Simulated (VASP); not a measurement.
# Ga2O3 (R-3c) in VASP: single point with PBE

Aim: the single point of Ga2O3 with PBE.

Program: VASP 6.6.1. These are calculated values, not measurements. Logs are shortened: lines on timing, memory, paths and dates and some standing lists are left out, and cuts for length are marked.

### Step 1. The cell of the first run

The structure is trigonal, space group R-3c (No. 167). The conventional cell has a = 5.055 Å, b = 5.055 Å, c = 13.629 Å, α = 90.00°, β = 90.00°, γ = 120.00°. Ga (site symmetry 3) has 6 O at 1.95 to 2.10 Å within 2.6 Å. Within 2.9 Å of O (site symmetry 2) lie 4 Ga at 1.95 to 2.10 Å and 8 O at 2.65 to 2.88 Å.

### Step 2. Single point, PBE

Input file INCAR:

```
PREC = Accurate
ENCUT = 520
EDIFF = 1E-7
ISMEAR = 0
SIGMA = 0.1
LREAL = F
LASPH = T
NELM = 60
ALGO = Normal
ISIF = 2
LWAVE = F
LCHARG = F
GGA = PE
NBANDS = 55
```

Input file KPOINTS:

```
regular mesh
0
Gamma
  6 6 6
```

Input file POSCAR:

```
Ga2O3
1.0
    2.5272940988      1.4591339283      4.5430615790
   -2.5272940988      1.4591339283      4.5430615790
    0.0000000000     -2.9182678566      4.5430615790
Ga O
4 6
Direct
    0.3559097554      0.3559097554      0.3559097554
    0.1440902446      0.1440902446      0.1440902446
    0.6440902446      0.6440902446      0.6440902446
    0.8559097554      0.8559097554      0.8559097554
    0.5530089118      0.9469910882      0.2500000000
    0.2500000000      0.5530089118      0.9469910882
    0.9469910882      0.2500000000      0.5530089118
    0.4469910882      0.0530089118      0.7500000000
    0.7500000000      0.4469910882      0.0530089118
    0.0530089118      0.7500000000      0.4469910882
```

Potentials or basis: VASP PAW PBE potentials, release 64 (Ga_d, O).

The run is started by

```
$ cat potpaw_PBE.64/Ga_d/POTCAR potpaw_PBE.64/O/POTCAR > POTCAR
$ mpirun -np 1 vasp_std > vasp.out
```

OUTCAR:

```text
PREC = Accurate
   ENCUT = 520
   EDIFF = 1E-7
   ISMEAR = 0
   LREAL = F
   LASPH = T
   NELM = 60
   ISIF = 2
   GGA = PE

 ion  position               nearest neighbor table
   1  0.356  0.356  0.356-  10 1.95   8 1.95   9 1.95   5 2.10   7 2.10   6 2.10   2 2.89
   2  0.144  0.144  0.144-   9 1.95   8 1.95  10 1.95   5 2.10   7 2.10   6 2.10   1 2.89
   3  0.644  0.644  0.644-   7 1.95   5 1.95   6 1.95   8 2.10   9 2.10  10 2.10   4 2.89
   4  0.856  0.856  0.856-   6 1.95   5 1.95   7 1.95   8 2.10   9 2.10  10 2.10   3 2.89
   5  0.553  0.947  0.250-   3 1.95   4 1.95   1 2.10   2 2.10
   6  0.250  0.553  0.947-   4 1.95   3 1.95   1 2.10   2 2.10
   7  0.947  0.250  0.553-   3 1.95   4 1.95   1 2.10   2 2.10
   8  0.447  0.053  0.750-   1 1.95   2 1.95   3 2.10   4 2.10
   9  0.750  0.447  0.053-   2 1.95   1 1.95   3 2.10   4 2.10
  10  0.053  0.750  0.447-   1 1.95   2 1.95   3 2.10   4 2.10

  LATTYP: Found a trigonal (rhomboedric) cell.
 ALAT       =     5.3996014476
 COS(alpha) =     0.5618547053

  Lattice vectors:

 A1 = (   2.5272940988,   1.4591339283,   4.5430615790)
 A2 = (  -2.5272940988,   1.4591339283,   4.5430615790)
 A3 = (   0.0000000000,  -2.9182678566,   4.5430615790)

Analysis of symmetry for initial positions (statically):
=====================================================================
 Subroutine PRICEL returns:
 Original cell was already a primitive cell.

 Routine SETGRP: Setting up the symmetry group for a
 trigonal (rhombohedral) supercell.

 Subroutine GETGRP returns: Found 12 space group operations
 (whereof  6 operations were pure point group operations)
 out of a pool of 12 trial point group operations.

The static configuration has the point symmetry S_6 .
 The point group associated with its full space group is D_3d.

Analysis of symmetry for dynamics (positions and initial velocities):
=====================================================================
 Subroutine PRICEL returns:
 Original cell was already a primitive cell.

 Routine SETGRP: Setting up the symmetry group for a
 trigonal (rhombohedral) supercell.

 Subroutine GETGRP returns: Found 12 space group operations
 (whereof  6 operations were pure point group operations)
 out of a pool of 12 trial point group operations.

The dynamic configuration has the point symmetry S_6 .
 The point group associated with its full space group is D_3d.

 Subroutine INISYM returns: Found 12 space group operations
 (whereof  6 operations are pure point group operations),
 and found     1 'primitive' translations

----------------------------------------------------------------------------------------

                                     Primitive cell

  volume of cell :     100.5196

  direct lattice vectors                    reciprocal lattice vectors
     2.527294099  1.459133928  4.543061579     0.197840054  0.114223008  0.073371960
    -2.527294099  1.459133928  4.543061579    -0.197840054  0.114223008  0.073371960
     0.000000000 -2.918267857  4.543061579     0.000000000 -0.228446016  0.073371960

  length of vectors
     5.399601448  5.399601448  5.399601448     0.239939632  0.239939632  0.239939632

  position of ions in fractional coordinates (direct lattice)
     0.355909755  0.355909755  0.355909755
     0.144090245  0.144090245  0.144090245
     0.644090245  0.644090245  0.644090245
     0.855909755  0.855909755  0.855909755
     0.553008912  0.946991088  0.250000000
     0.250000000  0.553008912  0.946991088
     0.946991088  0.250000000  0.553008912
     0.446991088  0.053008912  0.750000000
     0.750000000  0.446991088  0.053008912
     0.053008912  0.750000000  0.446991088

  ion indices of the primitive-cell ions
   primitive index   ion index
                 1           1
                 2           2
                 3           3
                 4           4
                 5           5
                 6           6
                 7           7
                 8           8
                 9           9
                10          10

----------------------------------------------------------------------------------------

 KPOINTS: regular mesh

Automatic generation of k-mesh.
 Grid dimensions read from file:
 generate k-points for:    6    6    6

 Generating k-lattice:

  Cartesian coordinates                     Fractional coordinates (reciprocal lattice)
     0.032973342  0.019037168  0.012228660     0.166666667 -0.000000000  0.000000000
    -0.032973342  0.019037168  0.012228660    -0.000000000  0.166666667  0.000000000
     0.000000000 -0.038074336  0.012228660     0.000000000  0.000000000  0.166666667

  Length of vectors
     0.039989939  0.039989939  0.039989939

  Shift w.r.t. Gamma in fractional coordinates (k-lattice)
     0.000000000  0.000000000  0.000000000

 Subroutine IBZKPT returns following result:
 ===========================================

 Found     32 irreducible k-points:

 Following reciprocal coordinates:
            Coordinates               Weight
  0.000000  0.000000  0.000000      1.000000
  0.166667 -0.000000  0.000000      6.000000
  0.333333 -0.000000  0.000000      6.000000
  0.500000  0.000000  0.000000      3.000000
  0.166667  0.166667  0.000000      6.000000
  0.333333  0.166667  0.000000     12.000000
[... 16 lines left out ...]
  0.500000  0.500000  0.166667      6.000000
 -0.333333  0.500000  0.166667     12.000000
 [... further k-points ...]
   k-points           NKPTS =     32   k-points in BZ     NKDIM =     32   number of bands    NBANDS=     55
   number of dos      NEDOS =    301   number of ions     NIONS =     10
   total plane-waves  NPLWV =  64000
   dimension x,y,z NGX =    40 NGY =   40 NGZ =   40
   dimension x,y,z NGXF=    80 NGYF=   80 NGZF=   80
   ions per type =               4   6
   NGX,Y,Z   is equivalent  to a cutoff of  12.32, 12.32, 12.32 a.u.
   NGXF,Y,Z  is equivalent  to a cutoff of  24.63, 24.63, 24.63 a.u.
 SYSTEM =  unknown system
   PREC   = accura    normal or accurate (medium, high low for compatibility)
   ISTART =      0    job   : 0-new  1-cont  2-samecut
   ICHARG =      2    charge: 1-file 2-atom 10-const
   ISPIN  =      1    spin polarized calculation?
   LNONCOLLINEAR =      F non collinear calculations
   LSORBIT =      F    spin-orbit coupling
   LASPH  =      T    aspherical Exc in radial PAW
   ENCUT  =  520.0 eV  38.22 Ry    6.18 a.u.  10.04 10.04 10.04*2*pi/ulx,y,z
   NELM   =     60;   NELMIN=  2; NELMDL= -5     # of ELM steps
   EDIFF  = 0.1E-06   stopping-criterion for ELM
   LREAL  =      F    real-space projection
   EDIFFG = 0.1E-05   stopping-criterion for IOM
   NSW    =      0    number of steps for IOM
   IBRION =     -1    ionic relax: 0-MD 1-quasi-New 2-CG
   NFREE  =      0    steps in history (QN), initial steepest desc. (CG)
   ISIF   =      2    stress and relaxation
   ISYM   =      2    0-nonsym 1-usesym 2-fastsym
   POTIM  = 0.5000    time-step for ionic-motion
   TEBEG  =    0.0;   TEEND  =   0.0 temperature during run
   PSTRESS=    0.0 pullay stress
   NELECT =      88.0000    total number of electrons
   NUPDOWN=      -1.0000    fix difference up-down
   EMIN   =  10.00;   EMAX   =-10.00  energy-range for DOS
   EFERMI =   0.00;   METHOD = LEGACY
   ISMEAR =     0;   SIGMA  =   0.10  broadening in eV -4-tet -1-fermi 0-gaus
   EFERMI_NEDOS =   21; number of points for ismear=-14 and -15
   IALGO  =     38    algorithm
   IMIX   =      4    mixing-type and parameters
     AMIX     =   0.40;   BMIX     =  1.00
     AMIX_MAG =   1.60;   BMIX_MAG =  1.00
  volume/ion in A,a.u.               =      10.05        67.83
  Fermi-wavevector in a.u.,A,eV,Ry     =   1.566097  2.959495 33.370482  2.452661
  Thomas-Fermi vector in A             =   2.668476
   LORBIT       =      0    0 simple, 1 ext, 2 COOP (PROOUT), +10 PAW based schemes
   GGA     = PE    functional components
   LHFCALC =     F    Hartree Fock is set to
   AEXX    =    0.0000 exact exchange contribution
   IVDW    =     0    specifies the selected vdW correction
   LEPSILON=     F    determine dielectric tensor
   LRPA    =     F    only Hartree local field effects (RPA)
 non-spin polarized calculation
 Gauss-broadening in eV      SIGMA  =   0.10
  energy-cutoff  :      520.00
  volume of cell :      100.52
 maximum number of plane-waves:      2727
   NGX = 21   NGY = 21   NGZ = 21

 number of electron      88.0000001 magnetization

 Free energy of the ion-electron system (eV)
  ---------------------------------------------------
  ext. energy  EPLUGINS =         0.00000000
  ---------------------------------------------------
  free energy    TOTEN  =       -59.39261414 eV

  energy without entropy =      -59.39261414  energy(sigma->0) =      -59.39261414

 E-fermi :   4.5503     XC(G=0): -11.9666

 val. band max:        4.1142737797   @ k =  -0.1667   0.1667   0.0000
 cond. band min:       6.5147657718   @ k =   0.0000   0.0000   0.0000
 fundamental gap:      2.4004919922
 Fermi energy:         4.5503006728

 k-point     1 :       0.0000    0.0000    0.0000
  band No.  band energies     occupation
      1     -14.5758      2.00000
      2     -12.7129      2.00000
      3     -12.7129      2.00000
      4     -12.6939      2.00000
      5     -12.6705      2.00000
      6     -12.6705      2.00000
[... 47 lines left out ...]
     54      15.0071      0.00000
     55      16.0781      0.00000

 k-point     2 :       0.1667   -0.0000    0.0000
  band No.  band energies     occupation
      1     -14.4576      2.00000
      2     -12.8370      2.00000
      3     -12.7253      2.00000
      4     -12.7205      2.00000
      5     -12.6799      2.00000
      6     -12.6624      2.00000
[... 47 lines left out ...]
     54      15.6088      0.00000
     55      15.9016      0.00000
[... 1216 lines left out ...]
     54      16.0353      0.00000
     55      16.1240      0.00000

 k-point    24 :      -0.3333    0.5000    0.1667
  band No.  band energies     occupation
      1     -13.6112      2.00000
      2     -13.3215      2.00000
      3     -13.0334      2.00000
      4     -12.9186      2.00000
      5     -12.7078      2.00000
      6     -12.6688      2.00000
[... 47 lines left out ...]
     54      15.8708      0.00000
     55      16.1637      0.00000

 [... further k-points ...]

------------------------ aborting loop because EDIFF is reached ----------------------------------------

  FORCE on cell =-STRESS in cart. coord.  units (eV):
  Direction    XX          YY          ZZ          XY          YZ          ZX
  --------------------------------------------------------------------------------------
  -------------------------------------------------------------------------------------
  Total        0.7853274      0.7853274      0.4893400      0.0000000      0.0000000     -0.0000000
  in kB       12.5172967     12.5172967      7.7995673      0.0000000      0.0000000     -0.0000000
  external PRESSURE =      10.9447202 kB  Pullay stress =       0.0000000 kB

 VOLUME and BASIS-vectors are now :
 -----------------------------------------------------------------------------
  energy-cutoff  :      520.00
  volume of cell :      100.52
      direct lattice vectors                 reciprocal lattice vectors
     2.527294099  1.459133928  4.543061579     0.197840054  0.114223008  0.073371960
    -2.527294099  1.459133928  4.543061579    -0.197840054  0.114223008  0.073371960
     0.000000000 -2.918267857  4.543061579     0.000000000 -0.228446016  0.073371960

 POSITION                                       TOTAL-FORCE (eV/Angst)
 -----------------------------------------------------------------------------------
      0.00000      0.00000      4.85076         0.000000     -0.000000     -0.002240
      0.00000      0.00000      1.96383         0.000000     -0.000000      0.002240
      0.00000      0.00000      8.77842         0.000000     -0.000000      0.002240
      0.00000      0.00000     11.66535         0.000000     -0.000000     -0.002240
     -0.99571      1.45913      7.95036         0.006607     -0.000000     -0.000000
     -0.76579     -1.59188      7.95036        -0.003304      0.005722     -0.000000
      1.76150      0.13274      7.95036        -0.003304     -0.005722     -0.000000
      0.99571     -1.45913      5.67883        -0.006607     -0.000000     -0.000000
      0.76579      1.59188      5.67883         0.003304     -0.005722     -0.000000
     -1.76150     -0.13274      5.67883         0.003304      0.005722     -0.000000
 -----------------------------------------------------------------------------------
    total drift:                               -0.000000     -0.000000      0.000000

  FREE ENERGIE OF THE ION-ELECTRON SYSTEM (eV)
  ---------------------------------------------------
  free  energy   TOTEN  =       -59.3926141377 eV

  energy  without entropy=      -59.3926141377  energy(sigma->0) =      -59.39261414
```

Run time: 3 min. Hardware: 1 thread of Intel Xeon Platinum 8488C (Sapphire Rapids), shared host; peak memory 0.3 GiB.

What came out:

- Free energy: -59.3926 eV
- Pressure: 1.1 GPa
- Largest force: 0.007 eV/Å
- Band gap on the k mesh: 2.40 eV (least direct gap 2.63 eV)

Forces in eV/Å, atoms in the order of the input:
```
Ga   0.000  0.000 -0.002
Ga   0.000  0.000  0.002
Ga   0.000  0.000  0.002
Ga   0.000  0.000 -0.002
O    0.007  0.000  0.000
O   -0.003  0.006  0.000
O   -0.003 -0.006  0.000
O   -0.007  0.000  0.000
O    0.003 -0.006  0.000
O    0.003  0.006  0.000
```

A k mesh can miss the band edges.
